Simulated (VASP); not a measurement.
Wanted: the native input for a VASP 6.6.1 run.

| Item | Value |
| --- | --- |
| Task | relaxation of cell and atoms |
| Functional | PBE |
| Potentials or basis | VASP PAW PBE potentials, release 64 (Ti_sv, Ta_pv, N) |
| Cutoff | 600 eV |
| k mesh | 12 × 12 × 4 |
| Occupations | gaussian, width 0.1 eV |
| Spin | no spin polarisation |
| Dipole correction | no |
| Further INCAR settings | ALGO = Normal; EDIFF = 1e-07; IBRION = 2; EDIFFG = -0.01; NSW = 100; ISIF = 3 |

The structure of TaTi5N6 lies in POSCAR:

```
TaTi5N6
1.0
    3.0305567828      0.0000000000      0.0000000000
    0.0000000000      3.0305567828      0.0000000000
    0.0000000000      0.0000000000     12.8203399991
Ti Ta N
5 1 6
Direct
    0.0000000000      0.0000000000      0.0000000000
    0.5000000000      0.5000000000      0.1647546578
    0.0000000000      0.0000000000      0.3266503828
    0.0000000000      0.0000000000      0.6733496172
    0.5000000000      0.5000000000      0.8352453422
    0.5000000000      0.5000000000      0.5000000000
    0.0000000000      0.0000000000      0.1644418543
    0.5000000000      0.5000000000      0.3301313687
    0.0000000000      0.0000000000      0.5000000000
    0.5000000000      0.5000000000      0.6698686313
    0.0000000000      0.0000000000      0.8355581457
    0.5000000000      0.5000000000      0.0000000000
```

One way to write it, as run:

INCAR

```
PREC = Accurate ; ENCUT = 600
EDIFF = 1E-7 ; ISMEAR = 0
SIGMA = 0.1 ; LREAL = F
LASPH = T ; NELM = 120
ALGO = Normal ; ISIF = 3
LWAVE = F ; LCHARG = F
GGA = PE ; IBRION = 2
NSW = 100 ; EDIFFG = -0.01
GGA_COMPAT = F ; NELMIN = 4
KPAR = 4
```

KPOINTS

```
regular mesh
0
Gamma
  12 12 4
```

Potentials or basis: VASP PAW PBE potentials, release 64 (Ti_sv, Ta_pv, N).

Launch:

```sh
$ cat potpaw_PBE.64/Ti_sv/POTCAR potpaw_PBE.64/Ta_pv/POTCAR potpaw_PBE.64/N/POTCAR > POTCAR
$ mpirun -np 4 vasp_std > vasp.out
```

It gave:

```json
{
  "Relaxed volume": "9.83 Å³/atom",
  "Relaxed cell": "a = 3.033 Å, b = 3.033 Å, c = 12.818 Å, α = 90.00°, β = 90.00°, γ = 90.00°",
  "Space group after relaxing (to 0.1 Å)": "P4/mmm (No. 123)",
  "Energy gained by relaxing": "0.1 meV/atom",
  "Ionic steps": "10",
  "Pressure after relaxing": "0.0 GPa",
  "Largest force after relaxing": "0.003 eV/Å",
  "Band gap on the k mesh": "zero (an odd number of electrons rules out a gap without spin polarisation)"
}
```

Caveat: spin-orbit coupling is left out, which moves the levels of the heavy elements; an odd number of electrons without spin polarisation forces a metal; a magnetic or distorted state may lie lower.

It took 41 min on 4 MPI ranks on Oxide Virtual Turin-like Processor, with other jobs on the host, peak memory 0.64 GiB a rank.
